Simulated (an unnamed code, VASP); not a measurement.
**MnS, level by level in two programs**

```xyz
2
Lattice="0.0000 2.5870 2.5870 2.5870 0.0000 2.5870 2.5870 2.5870 0.0000" Properties=species:S:1:pos:R:3 pbc="T T T"
Mn    0.0000    0.0000    0.0000
S     2.5870    2.5870    2.5870
```

Single points on this cell with VASP 6.6.1 and the unnamed code. Each row is one pair of runs. Alike in all rows: spin: collinear, typed start; k mesh: 9 × 9 × 9; smearing: fermi-dirac, width 0.05 eV; VASP's potentials, cutoff: VASP PAW PBE potentials, release 64 (Mn_pv, S), 520 eV.

| level | unnamed code's potentials, cutoff | gap on the k mesh at the Fermi level (eV), VASP | gap on the k mesh at the Fermi level (eV), the unnamed code | pressure (GPa), VASP | pressure (GPa), the unnamed code | net moment per atom (μB), VASP | net moment per atom (μB), the unnamed code |
| --- | --- | --- | --- | --- | --- | --- | --- |
| RPBE | unnamed-code PAW, 420 eV | none | none | 1.7 | 1.8 | 2.36 | 2.36 |
| PBE exchange alone | unnamed-code PAW, 420 eV | none | none | 14.5 | 14.6 | 2.41 | 2.41 |
| r2SCAN | unnamed-code PAW, 500 eV | none | none | 2.0 | 2.0 | 2.48 | 2.48 |

Pressure (GPa): the two programs differ by at most 0.14; net moment per atom (μB): the two programs differ by at most 0.001.

VASP's potentials hold 19 valence electrons a cell and the unnamed code's 21, so a difference there can come from the potentials and not from the codes.

A gap of «none» marks a metal or a gap that the smearing closes.

Noted on the unnamed code's runs: the magnetic or orbital state may not be the lowest.

Wall times: RPBE single point in the unnamed code, 1.9 s on 2 threads. Between them, the runs used 1 to 2 threads of Arm Neoverse V1 or virtual AMD Turin. The times give a sense of scale, and aren't a controlled comparison. The hosts were shared, so the times are rough. The unnamed code was a development build.
